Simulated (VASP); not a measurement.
# BaO (Fm-3m) in VASP: a series of runs, part 2 of 2

VASP 6.6.1. Earlier steps stand in the parts before.

## (3) Single point, PBE

The input, INCAR:

```
SYSTEM = BaO
ALGO = Normal ; EDIFF = 1E-6
ENCUT = 600 ; GGA = PE
GGA_COMPAT = .FALSE. ; ISIF = 2
ISMEAR = 0 ; LASPH = .TRUE.
LCHARG = .FALSE. ; LREAL = .FALSE.
LWAVE = .FALSE. ; NBANDS = 15
NELM = 120 ; PREC = Accurate
SIGMA = 0.01
```

The input, KPOINTS:

```
k-points
0
G
  6 6 6
  0 0 0
```

The input, POSCAR:

```
BaO
1.0
    0.0000000000      2.7719426831      2.7719426831
    2.7719426831      0.0000000000      2.7719426831
    2.7719426831      2.7719426831      0.0000000000
Ba O
1 1
Direct
    0.0000000000      0.0000000000      0.0000000000
    0.5000000000      0.5000000000      0.5000000000
```

Potentials or basis: VASP PAW PBE potentials, release 64 (Ba_sv, O).

Command:

```
cat potpaw_PBE.64/Ba_sv/POTCAR potpaw_PBE.64/O/POTCAR > POTCAR
mpirun -np 1 vasp_std > vasp.out
```

OUTCAR:

```text
SYSTEM = BaO
   EDIFF = 1E-6
   ENCUT = 600
   GGA = PE
   ISIF = 2
   ISMEAR = 0
   LASPH = .TRUE.
   LREAL = .FALSE.
   NELM = 120
   PREC = Accurate

 ion  position               nearest neighbor table
   1  0.000  0.000  0.000-   2 2.77   2 2.77   2 2.77   2 2.77   2 2.77   2 2.77
   2  0.500  0.500  0.500-   1 2.77   1 2.77   1 2.77   1 2.77   1 2.77   1 2.77

  LATTYP: Found a face centered cubic cell.
 ALAT       =     5.5438853662

  Lattice vectors:

 A1 = (   0.0000000000,   2.7719426831,   2.7719426831)
 A2 = (   2.7719426831,   0.0000000000,   2.7719426831)
 A3 = (   2.7719426831,   2.7719426831,   0.0000000000)

Analysis of symmetry for initial positions (statically):
=====================================================================
 Subroutine PRICEL returns:
 Original cell was already a primitive cell.

 Routine SETGRP: Setting up the symmetry group for a
 face centered cubic supercell.

 Subroutine GETGRP returns: Found 48 space group operations
 (whereof 48 operations were pure point group operations)
 out of a pool of 48 trial point group operations.

[... 166 lines left out ...]
      5      -8.5719      2.00000
      6       1.5225      2.00000
      7       1.5225      2.00000
      8       1.5225      2.00000
      9       5.3919      0.00000
     10       6.5421      0.00000
     11       6.5421      0.00000
     12       6.5421      0.00000
     13       8.8013      0.00000
     14       8.8013      0.00000
[... 257 lines left out ...]
      2     -13.4706      2.00000
      3      -9.8347      2.00000
      4      -9.3928      2.00000
      5      -8.7706      2.00000
      6       0.8094      2.00000
      7       1.6221      2.00000
      8       1.7405      2.00000
      9       5.1352      0.00000
     10       8.0443      0.00000
     11       8.5095      0.00000
     12      11.3613      0.00000
     13      11.5837      0.00000
     14      13.9114      0.00000
     15      14.1740      0.00000

------------------------ aborting loop because EDIFF is reached ----------------------------------------

  FORCE on cell =-STRESS in cart. coord.  units (eV):
  Direction    XX          YY          ZZ          XY          YZ          ZX
  --------------------------------------------------------------------------------------
  -------------------------------------------------------------------------------------
  Total        0.7367907      0.7367907      0.7367907      0.0000000     -0.0000000      0.0000000
  in kB       27.7122639     27.7122639     27.7122639      0.0000000     -0.0000000      0.0000000
  external PRESSURE =      27.7122639 kB  Pullay stress =       0.0000000 kB

 VOLUME and BASIS-vectors are now :
 -----------------------------------------------------------------------------
  energy-cutoff  :      600.00
  volume of cell :       42.60
      direct lattice vectors                 reciprocal lattice vectors
     0.000000000  2.771942683  2.771942683    -0.180378910  0.180378910  0.180378910
     2.771942683  0.000000000  2.771942683     0.180378910 -0.180378910  0.180378910
     2.771942683  2.771942683  0.000000000     0.180378910  0.180378910 -0.180378910

 POSITION                                       TOTAL-FORCE (eV/Angst)
 -----------------------------------------------------------------------------------
      0.00000      0.00000      0.00000         0.000000      0.000000     -0.000000
      2.77194      2.77194      2.77194        -0.000000     -0.000000      0.000000
 -----------------------------------------------------------------------------------
    total drift:                                0.000000     -0.000000      0.000000

  FREE ENERGIE OF THE ION-ELECTRON SYSTEM (eV)
  ---------------------------------------------------
  free  energy   TOTEN  =       -11.7965807658 eV

  energy  without entropy=      -11.7965807658  energy(sigma->0) =      -11.79658077
```

OSZICAR:

```text
N       E                     dE             d eps       ncg     rms          rms(c)
DAV:   1     0.895697528157E+02    0.89570E+02   -0.86564E+03   480   0.111E+03
DAV:   2    -0.976311615499E+01   -0.99333E+02   -0.89319E+02   656   0.216E+02
DAV:   3    -0.143727701775E+02   -0.46097E+01   -0.45782E+01   604   0.460E+01
DAV:   4    -0.144129124660E+02   -0.40142E-01   -0.40135E-01   585   0.429E+00
DAV:   5    -0.144136404166E+02   -0.72795E-03   -0.72793E-03   564   0.468E-01    0.955E+00
DAV:   6    -0.120528410114E+02    0.23608E+01   -0.87691E+00   494   0.219E+01    0.626E+00
DAV:   7    -0.118200137751E+02    0.23283E+00   -0.64778E-01   544   0.629E+00    0.222E+00
DAV:   8    -0.117956928101E+02    0.24321E-01   -0.10521E-01   585   0.328E+00    0.532E-01
DAV:   9    -0.117953058665E+02    0.38694E-03   -0.96772E-03   564   0.938E-01    0.165E-01
DAV:  10    -0.117965973110E+02   -0.12914E-02   -0.27711E-03   494   0.424E-01    0.494E-02
DAV:  11    -0.117965726744E+02    0.24637E-04   -0.17463E-04   599   0.112E-01    0.261E-02
DAV:  12    -0.117965815266E+02   -0.88521E-05   -0.24529E-05   508   0.453E-02    0.489E-03
DAV:  13    -0.117965807658E+02    0.76079E-06   -0.17354E-06   585   0.122E-02
   1 F= -.11796581E+02 E0= -.11796581E+02  d E =-.423241E-69
```

Run time: 11 s. Hardware: 1 thread of AMD EPYC 7R43 (Zen 3), shared host; peak memory 0.15 GiB.

Results:

* Free energy: -11.7966 eV
* Pressure: 2.8 GPa
* Band gap on the k mesh: 1.98 eV, direct

Caveat: spin-orbit coupling is left out, which moves the levels of the heavy elements. A k mesh can miss the band edges.

## (4) Single point, r2SCAN

POSCAR is that of step 3.

The input, INCAR.step1:

```
ALGO = Normal
EDIFF = 1E-5
ENCUT = 660
GGA = PE
GGA_COMPAT = False
ISMEAR = 0
LASPH = True
LCHARG = False
LREAL = False
LWAVE = True
NBANDS = 15
NELM = 120
PREC = Accurate
SIGMA = 0.01
```

The input, INCAR.step2:

```
ALGO = Normal
EDIFF = 1E-6
ENCUT = 660
GGA_COMPAT = False
ISIF = 2
ISMEAR = 0
ISTART = 1
LASPH = True
LCHARG = True
LELF = True
LMIXTAU = True
LREAL = False
LVHAR = True
LWAVE = False
METAGGA = R2SCAN
NBANDS = 15
NELM = 120
PREC = Accurate
SIGMA = 0.01
```

The input, KPOINTS:

```
k-points
0
Gamma
  4 4 4
```

Command:

```
cat potpaw_PBE.64/Ba_sv/POTCAR potpaw_PBE.64/O/POTCAR > POTCAR
cp INCAR.step1 INCAR
mpirun -np 1 vasp_std > vasp.out
cp INCAR.step2 INCAR
mpirun -np 1 vasp_std > vasp.out
```

Run time: 49 s. Hardware: 1 thread of AMD EPYC 7R43 (Zen 3), shared host; peak memory 0.18 GiB.

Results (log left out):

| Quantity | Value |
| --- | --- |
| Free energy | -37.8238 eV |
| Pressure | 1.6 GPa |
| Band gap on the k mesh | 2.31 eV, direct |

Levels at points of the mesh, in eV from the valence-band top:
```
           k point  band 6  band 7  band 8  band 9  band 10  band 11
(0.00, 0.00, 0.00)   -0.36   -0.36   -0.36    4.11     5.12     5.12
(0.50, 0.00, 0.00)   -1.96   -1.49   -1.49    5.31     7.65     7.65
(0.50, 0.50, 0.00)   -0.17   -0.17    0.00    2.31     6.56     9.53
```

Caveat: the k points lie up to 0.49 Å⁻¹ apart; the PAW data sets were made with another functional, which shifts forces and pressure a little; spin-orbit coupling is left out, which moves the levels of the heavy elements. r2SCAN opens gaps a little over a GGA but as a rule still falls short of measured ones.

## (5) Overview

| level | k mesh | cutoff (eV) | gap on the mesh (eV) | pressure (GPa) |
| --- | --- | --- | --- | --- |
| PBEsol | 4 × 4 × 4 | 600 | 1.87 | -0.5 |
| PBE | 6 × 6 × 6 | 600 | 1.98 | 2.8 |
| r2SCAN | 4 × 4 × 4 | 660 | 2.31 | 1.6 |

Alike in all rows: task single point; potentials or basis VASP PAW PBE potentials, release 64 (Ba_sv, O); no spin polarisation; cell as given; smearing gaussian 0.01 eV.

Caveats: some runs use coarse meshes; spin-orbit coupling is left out, which moves the levels of the heavy elements; the PAW data sets were made with another functional, which shifts forces and pressure a little (some runs).

Total energies depend on the potentials used, so only differences within one code and one set of settings carry meaning.
